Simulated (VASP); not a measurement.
# TiSi2 (Cmcm) in VASP: further runs, part 2 of 2

VASP 6.6.1. Earlier steps stand in the parts before.

### Step 4. Single point, PBEsol

This run uses another cell than the first one, of 13.92 Å³/atom.

File INCAR:

```
  PREC = Accurate
  ENCUT = 520
  EDIFF = 1E-6
  ISMEAR = -1
  SIGMA = 0.15
  LREAL = False
  LASPH = True
  NELM = 80
  ALGO = Normal
  ISIF = 2
  LWAVE = False
  LCHARG = False
  GGA = PS
  NBANDS = 29
```

File KPOINTS:

```
regular mesh
0
Gamma
  10 10 10
```

File POSCAR:

```
TiSi2
1.0
    1.7589046897     -6.6757964651      0.0000000000
    1.7589046897      6.6757964651      0.0000000000
    0.0000000000      0.0000000000      3.5568935601
Ti Si
2 4
Direct
    0.8974702771      0.1025297229      0.7500000000
    0.1025297229      0.8974702771      0.2500000000
    0.5600143752      0.4399856248      0.7500000000
    0.4399856248      0.5600143752      0.2500000000
    0.2495176252      0.7504823748      0.7500000000
    0.7504823748      0.2495176252      0.2500000000
```

Potentials or basis: VASP PAW PBE potentials, release 64 (Ti_sv, Si).

Started as:

```console
> cat potpaw_PBE.64/Ti_sv/POTCAR potpaw_PBE.64/Si/POTCAR > POTCAR
> mpirun -np 1 vasp_std > vasp.out
```

OUTCAR:

```text
PREC = Accurate
   ENCUT = 520
   EDIFF = 1E-6
   ISMEAR = -1
   LREAL = False
   LASPH = True
   NELM = 80
   ISIF = 2
   GGA = PS

 ion  position               nearest neighbor table
   1  0.897  0.103  0.750-   4 2.56   4 2.56   4 2.56   4 2.56   5 2.64   5 2.64   6 2.65   6 2.65
                             3 2.79   3 2.79
   2  0.103  0.897  0.250-   3 2.56   3 2.56   3 2.56   3 2.56   6 2.64   6 2.64   5 2.65   5 2.65
                             4 2.79   4 2.79
   3  0.560  0.440  0.750-   4 2.39   4 2.39   2 2.56   2 2.56   2 2.56   2 2.56   1 2.79   1 2.79
                             5 3.08   5 3.08   6 3.10   6 3.10
   4  0.440  0.560  0.250-   3 2.39   3 2.39   1 2.56   1 2.56   1 2.56   1 2.56   2 2.79   2 2.79
                             6 3.08   6 3.08   5 3.10   5 3.10
   5  0.250  0.750  0.750-   6 2.50   6 2.50   6 2.50   6 2.50   1 2.64   1 2.64   2 2.65   2 2.65
                             3 3.08   3 3.08   4 3.10   4 3.10
   6  0.750  0.250  0.250-   5 2.50   5 2.50   5 2.50   5 2.50   2 2.64   2 2.64   1 2.65   1 2.65
                             4 3.08   4 3.08   3 3.10   3 3.10

  LATTYP: Found a base centered orthorhombic cell.
 ALAT       =     3.5178093794
 B/A-ratio  =     3.7954282027
 C/A-ratio  =     1.0111103748

[... 195 lines left out ...]
 Fermi energy:        10.6950829190

 k-point     1 :       0.0000    0.0000    0.0000
  band No.  band energies     occupation
      1     -45.8078      2.00000
      2     -45.7963      2.00000
      3     -22.2720      2.00000
      4     -22.2342      2.00000
      5     -22.2316      2.00000
      6     -22.2189      2.00000
[... 757 lines left out ...]
     28      14.1225      0.00000
     29      14.1888      0.00000

 [... further k-points ...]

------------------------ aborting loop because EDIFF is reached ----------------------------------------

  FORCE on cell =-STRESS in cart. coord.  units (eV):
  Direction    XX          YY          ZZ          XY          YZ          ZX
  --------------------------------------------------------------------------------------
  -------------------------------------------------------------------------------------
  Total        0.0537067      0.0309908      0.0680931      0.0000000      0.0000000      0.0000000
  in kB        1.0301322      0.5944259      1.3060722      0.0000000      0.0000000      0.0000000
  external PRESSURE =       0.9768768 kB  Pullay stress =       0.0000000 kB

 VOLUME and BASIS-vectors are now :
 -----------------------------------------------------------------------------
  energy-cutoff  :      520.00
  volume of cell :       83.53
      direct lattice vectors                 reciprocal lattice vectors
     1.758904690 -6.675796465  0.000000000     0.284267819 -0.074897430  0.000000000
     1.758904690  6.675796465  0.000000000     0.284267819  0.074897430  0.000000000
     0.000000000  0.000000000  3.556893560     0.000000000  0.000000000  0.281144202

 POSITION                                       TOTAL-FORCE (eV/Angst)
 -----------------------------------------------------------------------------------
      1.75890     -5.30686      2.66767         0.000000     -0.001558     -0.000000
      1.75890      5.30686      0.88922         0.000000      0.001558      0.000000
      1.75890     -0.80129      2.66767         0.000000     -0.000480      0.000000
      1.75890      0.80129      0.88922         0.000000      0.000480      0.000000
      1.75890      3.34434      2.66767         0.000000      0.000087     -0.000000
      1.75890     -3.34434      0.88922         0.000000     -0.000087     -0.000000
 -----------------------------------------------------------------------------------
    total drift:                               -0.000000      0.000000     -0.000000

  FREE ENERGIE OF THE ION-ELECTRON SYSTEM (eV)
  ---------------------------------------------------
  free  energy   TOTEN  =       -43.7529005274 eV

  energy  without entropy=      -43.6242638490  energy(sigma->0) =      -43.68858219
```

OSZICAR:

```text
N       E                     dE             d eps       ncg     rms          rms(c)
DAV:   1     0.385689416801E+03    0.38569E+03   -0.18884E+04 10796   0.147E+03
DAV:   2    -0.187641342504E+01   -0.38757E+03   -0.37676E+03 10888   0.429E+02
DAV:   3    -0.441633572144E+02   -0.42287E+02   -0.41452E+02 17988   0.119E+02
DAV:   4    -0.474960500659E+02   -0.33327E+01   -0.33059E+01 15324   0.298E+01
DAV:   5    -0.476805472376E+02   -0.18450E+00   -0.18443E+00 16214   0.603E+00    0.199E+01
DAV:   6    -0.445547433839E+02    0.31258E+01   -0.36729E+01 15012   0.423E+01    0.765E+00
DAV:   7    -0.438743441096E+02    0.68040E+00   -0.88263E+00 14503   0.217E+01    0.597E+00
DAV:   8    -0.437541471276E+02    0.12020E+00   -0.85582E-01 14404   0.690E+00    0.925E-01
DAV:   9    -0.437524621633E+02    0.16850E-02   -0.65827E-02 15572   0.178E+00    0.648E-01
DAV:  10    -0.437531311972E+02   -0.66903E-03   -0.11152E-02 15246   0.831E-01    0.218E-01
DAV:  11    -0.437529130203E+02    0.21818E-03   -0.26372E-03 15197   0.389E-01    0.350E-02
DAV:  12    -0.437529001249E+02    0.12895E-04   -0.15417E-04 14543   0.899E-02    0.999E-03
DAV:  13    -0.437529005274E+02   -0.40250E-06   -0.72128E-06 13961   0.171E-02
   1 F= -.43752901E+02 E0= -.43688582E+02  d E =-.128637E+00
```

Wall time 13 min (1 thread of Intel Xeon Platinum 8559C (Emerald Rapids), shared host); peak memory 0.53 GiB.

What came out:

```yaml
Free_energy: -43.7529 eV
Pressure: 0.1 GPa
Band_gap_on_the_k_mesh: zero (bands 20 and 21 overlap by 1.02 eV)
```

Caveat: the PAW data sets were made with another functional, which shifts forces and pressure a little.

### Step 5. The runs side by side

```tsv
cell	k mesh	smearing	gap on the mesh (eV)	pressure (GPa)
a = 6.986, b = 6.986, c = 3.565 Å, angles 90.0, 90.0, 150.7°, 6 atoms, atomic positions A	6 × 6 × 6	gaussian 0.1 eV	none	-2.1
a = 6.902, b = 6.902, c = 3.556 Å, angles 90.0, 90.0, 150.5°, 6 atoms, atomic positions B	10 × 10 × 10	gaussian 0.1 eV	none	0.1
a = 6.904, b = 6.904, c = 3.557 Å, angles 90.0, 90.0, 150.5°, 6 atoms, atomic positions C	10 × 10 × 10	fermi-dirac 0.15 eV	none	0.1
```

Alike in all rows: task single point; level PBEsol; potentials or basis VASP PAW PBE potentials, release 64 (Ti_sv, Si); no spin polarisation; cutoff (eV) 520.

Caveats: the PAW data sets were made with another functional, which shifts forces and pressure a little.

Absolute energies hang on the potentials; compare differences alone.
